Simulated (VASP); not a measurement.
Set up this calculation in VASP 6.6.1, as the native input.

* Task: single point
* Functional: PBE
* Potentials or basis: VASP PAW PBE potentials, release 64 (Mo_sv)
* Cutoff: 500 eV
* k mesh: 18 × 18 × 18
* Occupations: gaussian, width 0.1 eV
* Spin: no spin polarisation
* Dipole correction: no
* Further INCAR settings: ALGO = Normal; EDIFF = 1e-06; NBANDS = 13

The structure of Mo lies in POSCAR:

```
Mo
1.0
   -1.5958674435      1.5958674435      1.5958674435
    1.5958674435     -1.5958674435      1.5958674435
    1.5958674435      1.5958674435     -1.5958674435
Mo
1
Direct
    0.0000000000      0.0000000000      0.0000000000
```

One way to write it, as run:

INCAR

```
SYSTEM = Mo
PREC     = Accurate       ! precision mode
ENCUT    = 500            ! plane-wave cutoff, eV
EDIFF    = 1E-6           ! SCF threshold, eV
ISMEAR   = 0              ! smearing method
SIGMA    = 0.1            ! smearing width, eV
LREAL    = .False.        ! projectors in reciprocal space
LASPH    = .True.         ! aspherical terms in the spheres
NELM     = 120            ! most SCF steps
ALGO     = Normal         ! electronic algorithm
ISIF     = 2              ! what is computed and relaxed
LWAVE    = .False.        ! write WAVECAR
LCHARG   = .False.        ! write CHGCAR
GGA      = PE             ! functional
NBANDS   = 13             ! bands
GGA_COMPAT= .False.
```

KPOINTS

```
regular mesh
0
Gamma
  18 18 18
  0 0 0
```

Potentials or basis: VASP PAW PBE potentials, release 64 (Mo_sv).

The run is started by

```bash
$ cat potpaw_PBE.64/Mo_sv/POTCAR > POTCAR
$ mpirun -np 1 vasp_std > vasp.out
```

Results of the run:

* Pressure: -6.7 GPa
* Band gap on the k mesh: zero (bands 7 and 8 overlap by 5.05 eV)

Caveat: the cell stands under tension.

It took 44 s on 1 thread of Intel Xeon 8481C (shared host), peak memory 0.15 GiB.
